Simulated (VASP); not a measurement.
Runs of VASP 6.6.1 on GaSb. The structure is that of space group I-4m2 (No. 119), or close to it. The cells are those of the table. 

```tsv
cell	gap on the mesh (eV)	pressure (GPa)
a = 4.098 Å, angles 100.7, 100.7, 129.0°, 2 atoms	none	-3.6
a = 4.336 Å, angles 96.4, 96.4, 141.1°, 2 atoms	none	(a)
a = 4.206 Å, angles 98.2, 98.2, 135.6°, 2 atoms	none	-5.4
a = 4.269 Å, angles 97.2, 97.2, 138.5°, 2 atoms	none	-5.6
a = 4.149 Å, angles 99.4, 99.4, 132.4°, 2 atoms	none	(b)
```

Alike in all rows: task single point; level PBEsol+D3(BJ); potentials or basis VASP PAW PBE potentials, release 64 (Ga_d, Sb); no spin polarisation; k mesh 8 × 8 × 8; cutoff (eV) 500; smearing gaussian 0.05 eV.

Question: Estimate the missing entries.

Answer: (a) -4.6; (b) -4.5.

Caveats: three body term missing; the PAW data sets were made with another functional, which shifts forces and pressure a little; spin-orbit coupling is left out, which moves the levels of the heavy elements; the cell stands under tension (at least some runs); the stress differs along the axes, from -8 to 3 GPa (at least some runs); the stress differs along the axes, from -8 to -1 GPa (at least some runs).

A k mesh can miss the band edges, and the runs leave out spin-orbit coupling on Ga, Sb.

A gap of «none» marks levels without a gap at the run's occupations.

Cost: 5 timed runs behind this (PBEsol+D3(BJ) single point; inputs of 2 atoms) took 28 to 30 s of wall time each (median 28 s), on one MPI rank of AMD EPYC 7R32 (Zen 2). Launch command: `mpirun -np 1 vasp_std > vasp.out`. The hosts were shared with other jobs, which can slow a run.
